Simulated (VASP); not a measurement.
# MgSi4N2 (Immm) in VASP: a series of runs, part 2 of 2

VASP 6.6.1.

## (3) Single point, PBE (15.99 Å³/atom)

This run uses another cell than the first one, of 15.99 Å³/atom.

Input file INCAR:

```
PREC = Accurate ; ENCUT = 600
EDIFF = 1E-6 ; ISMEAR = 0
SIGMA = 0.1 ; LREAL = F
LASPH = T ; NELM = 120
ALGO = Normal ; ISIF = 2
LWAVE = F ; LCHARG = F
GGA = PE ; NBANDS = 23
GGA_COMPAT = F
```

Input file KPOINTS:

```
Automatic mesh
0
Gamma
  10 10 10
```

Input file POSCAR:

```
MgSi4N2
1.0
   -1.8324696344      3.3656895188      4.5375032571
    1.8324696344     -3.3656895188      4.5375032571
    1.8324696344      3.3656895188     -4.5375032571
Mg Si N
1 4 2
Direct
    0.0000000000      0.0000000000      0.0000000000
    0.4943259146      0.6782701596      0.8160557550
    0.5056740854      0.3217298404      0.1839442450
    0.8622144046      0.6782701596      0.1839442450
    0.1377855954      0.3217298404      0.8160557550
    0.7880405493      0.5000000000      0.2880405493
    0.2119594507      0.5000000000      0.7119594507
```

Potentials or basis: VASP PAW PBE potentials, release 64 (Mg, Si, N).

Launch:

```sh
$ cat potpaw_PBE.64/Mg/POTCAR potpaw_PBE.64/Si/POTCAR potpaw_PBE.64/N/POTCAR > POTCAR
$ mpirun -np 1 vasp_std > vasp.out
```

OUTCAR:

```text
PREC = Accurate
   ENCUT = 600
   EDIFF = 1E-6
   ISMEAR = 0
   LREAL = F
   LASPH = T
   NELM = 120
   ISIF = 2
   GGA = PE

 ion  position               nearest neighbor table
   1  0.000  0.000  0.000-   6 2.32   7 2.32   7 2.32   6 2.32   5 3.17   4 3.17   3 3.17   2 3.17
                             5 3.24   4 3.24   2 3.24   3 3.24   3 3.24   2 3.24   4 3.24   5 3.24
   2  0.494  0.678  0.816-   7 1.76   3 2.42   3 2.42   4 2.48   1 3.17   1 3.24   1 3.24
   3  0.506  0.322  0.184-   6 1.76   2 2.42   2 2.42   5 2.48   1 3.17   1 3.24   1 3.24
   4  0.862  0.678  0.184-   6 1.76   5 2.42   5 2.42   2 2.48   1 3.17   1 3.24   1 3.24
   5  0.138  0.322  0.816-   7 1.76   4 2.42   4 2.42   3 2.48   1 3.17   1 3.24   1 3.24
   6  0.788  0.500  0.288-   3 1.76   4 1.76   1 2.32   1 2.32
   7  0.212  0.500  0.712-   2 1.76   5 1.76   1 2.32   1 2.32

  LATTYP: Found a body centered orthorhombic cell.
 ALAT       =     3.6649392688
 B/A-ratio  =     1.8366959297
 C/A-ratio  =     2.4761683206

  Lattice vectors:

 A1 = (  -1.8324696344,   3.3656895188,   4.5375032571)
 A2 = (   1.8324696344,  -3.3656895188,   4.5375032571)
 A3 = (   1.8324696344,   3.3656895188,  -4.5375032571)

[... 183 lines left out ...]

 E-fermi :   5.9751     XC(G=0):  -9.6265

 val. band max:        5.9714907973   @ k =  -0.2000  -0.2000   0.1000
 cond. band min:       5.9876756728   @ k =  -0.4000  -0.3000   0.3000
 fundamental gap:      0.0161848755
 Fermi energy:         5.9750982115

 k-point     1 :       0.0000    0.0000    0.0000
  band No.  band energies     occupation
      1     -10.3949      2.00000
      2      -9.6409      2.00000
      3      -4.1135      2.00000
      4      -3.7399      2.00000
      5      -2.3442      2.00000
      6      -0.3826      2.00000
[... 613 lines left out ...]
     22      11.4650      0.00000
     23      11.9425      0.00000

 [... further k-points ...]
[... 5 lines left out ...]
  --------------------------------------------------------------------------------------
  -------------------------------------------------------------------------------------
  Total       -3.8366789     -3.8459679     -3.8051672      0.0000000      0.0000000      0.0000000
  in kB      -54.9133902    -55.0463421    -54.4623717      0.0000000      0.0000000      0.0000000
  external PRESSURE =     -54.8073680 kB  Pullay stress =       0.0000000 kB

 VOLUME and BASIS-vectors are now :
 -----------------------------------------------------------------------------
  energy-cutoff  :      600.00
  volume of cell :      111.94
      direct lattice vectors                 reciprocal lattice vectors
    -1.832469634  3.365689519  4.537503257     0.000000000  0.148557969  0.110192758
     1.832469634 -3.365689519  4.537503257     0.272855817  0.000000000  0.110192758
     1.832469634  3.365689519 -4.537503257     0.272855817  0.148557969  0.000000000

 POSITION                                       TOTAL-FORCE (eV/Angst)
 -----------------------------------------------------------------------------------
      0.00000      0.00000      0.00000         0.000000     -0.000000      0.000000
      1.83247      2.12749      1.61780         0.000000     -0.008040      0.007443
     -0.00000      1.23820      2.91970         0.000000      0.008040     -0.007443
     -0.00000      1.23820      6.15531         0.000000      0.008040      0.007443
      1.83247      2.12749     -1.61780        -0.000000     -0.008040     -0.007443
      0.00000      1.93891      4.53750         0.000000     -0.000204      0.000000
      1.83247      1.42678      0.00000         0.000000      0.000204      0.000000
 -----------------------------------------------------------------------------------
    total drift:                               -0.000000     -0.000000      0.000000

  FREE ENERGIE OF THE ION-ELECTRON SYSTEM (eV)
  ---------------------------------------------------
  free  energy   TOTEN  =       -41.8336325369 eV

  energy  without entropy=      -41.8300601680  energy(sigma->0) =      -41.83184635
```

OSZICAR:

```text
N       E                     dE             d eps       ncg     rms          rms(c)
DAV:   1     0.998292666788E+02    0.99829E+02   -0.13033E+04  7874   0.116E+03
DAV:   2    -0.357216479593E+02   -0.13555E+03   -0.12745E+03 10262   0.200E+02
DAV:   3    -0.468742972099E+02   -0.11153E+02   -0.11027E+02 10248   0.594E+01
DAV:   4    -0.470585147602E+02   -0.18422E+00   -0.18407E+00  9559   0.852E+00
DAV:   5    -0.470612650337E+02   -0.27503E-02   -0.27499E-02 10470   0.103E+00    0.146E+01
DAV:   6    -0.419402400729E+02    0.51210E+01   -0.23023E+01  9767   0.312E+01    0.747E+00
DAV:   7    -0.419249268894E+02    0.15313E-01   -0.25935E+00  8377   0.998E+00    0.391E+00
DAV:   8    -0.418552151855E+02    0.69712E-01   -0.52999E-01  9895   0.411E+00    0.115E+00
DAV:   9    -0.418312206044E+02    0.23995E-01   -0.12420E-01 10059   0.218E+00    0.306E-01
DAV:  10    -0.418330190846E+02   -0.17985E-02   -0.13961E-02  9484   0.710E-01    0.156E-01
DAV:  11    -0.418336071050E+02   -0.58802E-03   -0.17905E-03  9694   0.243E-01    0.639E-02
DAV:  12    -0.418336145024E+02   -0.73974E-05   -0.33013E-04 10285   0.121E-01    0.242E-02
DAV:  13    -0.418336285950E+02   -0.14093E-04   -0.68317E-05  9266   0.500E-02    0.887E-03
DAV:  14    -0.418336324211E+02   -0.38260E-05   -0.15748E-05 10173   0.201E-02    0.498E-03
DAV:  15    -0.418336325369E+02   -0.11580E-06   -0.37204E-06  9299   0.111E-02
   1 F= -.41833633E+02 E0= -.41831846E+02  d E =-.357237E-02
```

stdout:

```text
POSCAR found type information on POSCAR MgSiN
 POSCAR found :  3 types and       7 ions
 scaLAPACK will be used
 LDA part: xc-table for (Slater+PW92), standard interpolation
 POSCAR, INCAR and KPOINTS ok, starting setup
 FFT: planning ... GRIDC
 FFT: planning ... GRID_SOFT
 FFT: planning ... GRID
 WAVECAR not read
 entering main loop
```

Wall time 7.8 min (1 thread of Oxide Virtual Turin-like, shared host); peak memory 0.64 GiB.

What came out:

- Free energy: -41.8336 eV
- Pressure: -5.5 GPa
- Largest force: 0.011 eV/Å
- Band gap on the k mesh: zero (bands 14 and 15 overlap by 1.53 eV)

Forces in eV/Å, atoms in the order of the input:
```
Mg   0.000  0.000  0.000
Si   0.000 -0.008  0.007
Si   0.000  0.008 -0.007
Si   0.000  0.008  0.007
Si   0.000 -0.008 -0.007
N    0.000  0.000  0.000
N    0.000  0.000  0.000
```

Caveat: the cell stands under tension.

## (4) Single point, PBE (16.59 Å³/atom)

This run uses another cell than the first one, of 16.59 Å³/atom.

Input file INCAR:

```
PREC     = Accurate       # precision mode
ENCUT    = 600            # plane-wave cutoff, eV
EDIFF    = 1E-6           # SCF threshold, eV
ISMEAR   = 0              # smearing method
SIGMA    = 0.1            # smearing width, eV
LREAL    = F              # projectors in reciprocal space
LASPH    = T              # aspherical terms in the spheres
NELM     = 120            # most SCF steps
ALGO     = Normal         # electronic algorithm
ISIF     = 2              # what is computed and relaxed
LWAVE    = F              # write WAVECAR
LCHARG   = F              # write CHGCAR
GGA      = PE             # functional
NBANDS   = 23             # bands
GGA_COMPAT= F
```

Input file KPOINTS:

```
regular mesh
0
Gamma
  10 10 10
```

Input file POSCAR:

```
MgSi4N2
1.0
   -1.8651426969      3.4126919756      4.5625270399
    1.8651426969     -3.4126919756      4.5625270399
    1.8651426969      3.4126919756     -4.5625270399
Mg Si N
1 4 2
Direct
    0.0000000000      0.0000000000      0.0000000000
    0.4935674450      0.6782635380      0.8153039070
    0.5064325550      0.3217364620      0.1846960930
    0.8629596310      0.6782635380      0.1846960930
    0.1370403690      0.3217364620      0.8153039070
    0.7875482941      0.5000000000      0.2875482941
    0.2124517059      0.5000000000      0.7124517059
```

Launch:

```sh
$ cat potpaw_PBE.64/Mg/POTCAR potpaw_PBE.64/Si/POTCAR potpaw_PBE.64/N/POTCAR > POTCAR
$ mpirun -np 1 vasp_std > vasp.out
```

Run time: 8.3 min. Hardware: 1 thread of Oxide Virtual Turin-like, shared host; peak memory 0.66 GiB.

Results (log left out):

```
Free energy            : -41.6554 eV
Pressure               : -8.1 GPa
Largest force          : 0.011 eV/Å
Band gap on the k mesh : zero (bands 14 and 15 overlap by 1.54 eV)
```

Forces in eV/Å, atoms in the order of the input:
```
Mg   0.000  0.000  0.000
Si   0.000 -0.008  0.007
Si   0.000  0.008 -0.007
Si   0.000  0.008  0.007
Si   0.000 -0.008 -0.007
N    0.000  0.000  0.000
N    0.000  0.000  0.000
```

Levels at points of the mesh, in eV from the Fermi level:
```csv
k point,band 11,band 12,band 13,band 14,band 15,band 16,band 17,band 18
"(0.00, 0.00, 0.00)",-3.17,-1.53,-1.05,0.96,1.18,1.36,2.47,2.94
"(0.50, 0.00, 0.00)",-3.50,-1.97,-0.33,-0.18,0.55,0.64,2.35,3.14
"(0.00, 0.50, 0.00)",-2.84,-2.58,-2.25,-2.24,0.75,1.25,2.98,3.16
"(0.50, 0.50, 0.00)",-3.43,-3.38,-2.42,-0.90,0.89,0.94,2.01,2.70
"(0.50, 0.50, 0.50)",-2.88,-1.49,-1.46,-0.30,0.17,1.50,1.76,2.79
```

Caveat: the cell stands under tension.

## (5) The runs side by side

| cell | gap on the mesh (eV) | pressure (GPa) | largest force (eV/Å) |
| --- | --- | --- | --- |
| a = 5.897 Å, angles 144.3, 111.2, 80.0°, 7 atoms, atomic positions A | none | -3.1 | 0.01 |
| a = 5.939 Å, angles 144.1, 111.0, 80.4°, 7 atoms, atomic positions B | none | -5.5 | 0.01 |
| a = 5.995 Å, angles 143.7, 110.6, 80.9°, 7 atoms, atomic positions C | none | -8.1 | 0.01 |

Alike in all rows: task single point; level PBE; potentials or basis VASP PAW PBE potentials, release 64 (Mg, Si, N); no spin polarisation; k mesh 10 × 10 × 10; cutoff (eV) 600; smearing gaussian 0.1 eV.

Caveats: the cell stands under tension.

Absolute energies hang on the potentials; compare differences alone.

The gap in the log of VASP goes by the Fermi energy; the results here count the filled bands.